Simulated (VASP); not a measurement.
A run of VASP 6.6.1:

Contents of INCAR:

```
ALGO = Normal ; EDIFF = 1E-6
ENCUT = 520 ; GGA = PE
ISIF = 2 ; ISMEAR = -1
LASPH = True ; LCHARG = False
LREAL = Auto ; LUSENCCL = False
LWAVE = False ; NBANDS = 276
NELECT = 488.0 ; NELM = 100
PREC = Accurate ; SIGMA = 0.01
```

The input KPOINTS:

```
k-points
0
Gamma
  2 2 2
```

The input POSCAR:

```
Ga26SnAs27
1.0
    0.0000000000      8.4805500000      8.4805500000
    8.4805500000      0.0000000000      8.4805500000
    8.4805500000      8.4805500000      0.0000000000
Sn Ga As
1 26 27
Direct
    0.0000000000      0.0000000000      0.0000000000
   -0.0014115595     -0.0014115595      0.3381914775
   -0.0014115595     -0.0014115595      0.6646316415
   -0.0014115595      0.3381914775     -0.0014115595
   -0.0009372491      0.3336457497      0.3336457497
   -0.0014115595      0.3381914775      0.6646316415
   -0.0014115595      0.6646316415     -0.0014115595
   -0.0014115595      0.6646316415      0.3381914775
   -0.0004852373      0.6668284124      0.6668284124
    0.3381914775     -0.0014115595     -0.0014115595
    0.3336457497     -0.0009372491      0.3336457497
    0.3381914775     -0.0014115595      0.6646316415
    0.3336457497      0.3336457497     -0.0009372491
    0.3336457497      0.3336457497      0.3336457497
    0.3338215448      0.3338215448      0.6661784552
    0.3381914775      0.6646316415     -0.0014115595
    0.3338215448      0.6661784552      0.3338215448
    0.3338215448      0.6661784552      0.6661784552
    0.6646316415     -0.0014115595     -0.0014115595
    0.6646316415     -0.0014115595      0.3381914775
    0.6668284124     -0.0004852373      0.6668284124
    0.6646316415      0.3381914775     -0.0014115595
    0.6661784552      0.3338215448      0.3338215448
    0.6661784552      0.3338215448      0.6661784552
    0.6668284124      0.6668284124     -0.0004852373
    0.6661784552      0.6661784552      0.3338215448
    0.6668284124      0.6668284124      0.6668284124
    0.0888261794      0.0888261794      0.0888261794
    0.0840302045      0.0840302045      0.4159697955
    0.0888261794      0.0888261794      0.7335214617
    0.0840302045      0.4159697955      0.0840302045
    0.0840302045      0.4159697955      0.4159697955
    0.0840639626      0.4170409274      0.7494475550
    0.0888261794      0.7335214617      0.0888261794
    0.0840639626      0.7494475550      0.4170409274
    0.0840639626      0.7494475550      0.7494475550
    0.4159697955      0.0840302045      0.0840302045
    0.4159697955      0.0840302045      0.4159697955
    0.4170409274      0.0840639626      0.7494475550
    0.4159697955      0.4159697955      0.0840302045
    0.4166623684      0.4166623684      0.4166623684
    0.4166623684      0.4166623684      0.7500128947
    0.4170409274      0.7494475550      0.0840639626
    0.4166623684      0.7500128947      0.4166623684
    0.4170409274      0.7494475550      0.7494475550
    0.7335214617      0.0888261794      0.0888261794
    0.7494475550      0.0840639626      0.4170409274
    0.7494475550      0.0840639626      0.7494475550
    0.7494475550      0.4170409274      0.0840639626
    0.7500128947      0.4166623684      0.4166623684
    0.7494475550      0.4170409274      0.7494475550
    0.7494475550      0.7494475550      0.0840639626
    0.7494475550      0.7494475550      0.4170409274
    0.7500000000      0.7500000000      0.7500000000
```

Potentials or basis: VASP PAW PBE potentials, release 64 (Sn_d, Ga_d, As).

Command:

```console
$ cat potpaw_PBE.64/Sn_d/POTCAR potpaw_PBE.64/Ga_d/POTCAR potpaw_PBE.64/As/POTCAR > POTCAR
$ mpirun -np 1 vasp_std > vasp.out
```

Hardware: 1 × NVIDIA H100 80GB with 1 thread of AMD EPYC 7R13 Processor (Zen 3), with other jobs on the host.

Problem. Estimate the wall time of this run.

Solution. Wall time 4.8 min on 1 × NVIDIA H100 80GB with 1 thread of AMD EPYC 7R13 Processor (Zen 3), on a shared host, peak memory 2.3 GiB. Counts: scf iterations 18, k points 3.
